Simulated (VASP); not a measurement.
Runs of VASP 6.6.1 on ZrB. The structure is that of space group Fm-3m (No. 225), or close to it. The cells are those of the table. 

```tsv
task	level	potentials or basis	cell	gap on the mesh (eV)	pressure (GPa)	relaxed volume (Å³/atom)
relaxation of cell and atoms	LDA	VASP PAW LDA potentials, release 64 (Zr_sv, B)	relaxed from a = 3.474 Å, angles 60.0°, 2 atoms	none	-0.1	14.14
relaxation of cell and atoms	revPBE+D3(BJ)	VASP PAW PBE potentials, release 64 (Zr_sv, B)	relaxed from a = 3.474 Å, angles 60.0°, 2 atoms	none	-0.1	14.20
relaxation of cell and atoms	PBE+D4	VASP PAW PBE potentials, release 64 (Zr_sv, B)	relaxed from a = 3.474 Å, angles 60.0°, 2 atoms	none	0.0	(a)
single point	PBE+D4	VASP PAW PBE potentials, release 64 (Zr_sv, B)	a = 3.445 Å, angles 60.0°, 2 atoms	none	0.1	-
single point	revPBE+D3(BJ)	VASP PAW PBE potentials, release 64 (Zr_sv, B)	a = 3.424 Å, angles 60.0°, 2 atoms	none	0.1	-
```

Alike in all rows: no spin polarisation; k mesh 8 × 8 × 8; cutoff (eV) 500; smearing fermi-dirac 0.1 eV.

Problem. Fill in the values left out.

Solution. (a) 14.47.

Caveats: an odd number of electrons without spin polarisation forces a metal; a magnetic or distorted state may lie lower; the PAW data sets were made with another functional, which shifts forces and pressure a little (at least some runs).

A k mesh can miss the band edges, and the runs leave out spin-orbit coupling on Zr.

A gap of «none» marks levels without a gap at the run's occupations.

Wall times with 2 atoms in the input: revPBE+D3(BJ) single point, 10 s; PBE+D4 single point, 17 s; revPBE+D3(BJ) cell relaxation, 30 s; LDA cell relaxation, 34 s; PBE+D4 cell relaxation, 35 s. They ran on one MPI rank of Intel Xeon (Emerald Rapids) or Intel Xeon 8481C. Launch command: `mpirun -np 1 vasp_std > vasp.out`. Each time covers all that its run computed. The hosts were shared, so the times are rough.
